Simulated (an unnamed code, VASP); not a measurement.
Two plane-wave programs on Na2GeO2

```xyz
10
Lattice="0.0000 0.0000 -4.5707 0.0000 6.2370 0.0000 5.5429 -3.1185 0.0000" Properties=species:S:1:pos:R:3 pbc="T T T"
Na    1.8663    2.1772   -1.1427
Na    1.8663    4.0598   -3.4280
Na    3.6766    0.9413   -3.4280
Na    3.6766   -0.9413   -1.1427
Ge    0.0000    5.5331   -1.1427
Ge    0.0000    0.7039   -3.4280
O     4.0693    1.3844   -1.1427
O     1.4736    4.5029   -1.1427
O     1.4736    1.7341   -3.4280
O     4.0693   -1.3844   -3.4280
```

Alike in both runs: task single point; functional PBE; k mesh 6 × 4 × 4; occupations gaussian, width 0.2 eV; no spin polarisation.

```csv
,VASP,unnamed code
version,VASP 6.6.1,unnamed code
potentials or method,"VASP PAW PBE potentials, release 64 (Na_pv, Ge_d, O)","scalar-relativistic, plane waves, PAW"
plane-wave cutoff (eV),520,420
valence electrons in the cell,80,88
```

```tsv
	VASP	unnamed code	unnamed code less VASP
gap on the k mesh at the Fermi level (eV)	0.17	0.17	+0.002
least direct gap on the mesh (eV)	0.31	0.31	+0.001
pressure (GPa)	0.1	0.0	-0.02
traceless stress, the component that is largest in VASP (GPa)	0.23	0.20	-0.023
rms of the force components (eV/Å)	0.008	0.006	-0.0024
```

Atom by atom the forces differ by 0.003 eV/Å (rms over components). VASP's potentials hold 80 valence electrons a cell and the unnamed code's 88, so a difference there can come from the potentials and not from the codes.

Time and hardware:

- unnamed code: 4.6 s of wall time on 4 threads of an Arm Neoverse V1, started by `dft run input.yaml --threads 4 --pin off --max-ram 8192MiB --backend cpu --events-out ev --progress --plain --runs-dir out`.

Each time is that of a single run on a host shared with other jobs, which can slow it. A run may also have computed things that aren't shown. The unnamed code was a development build.
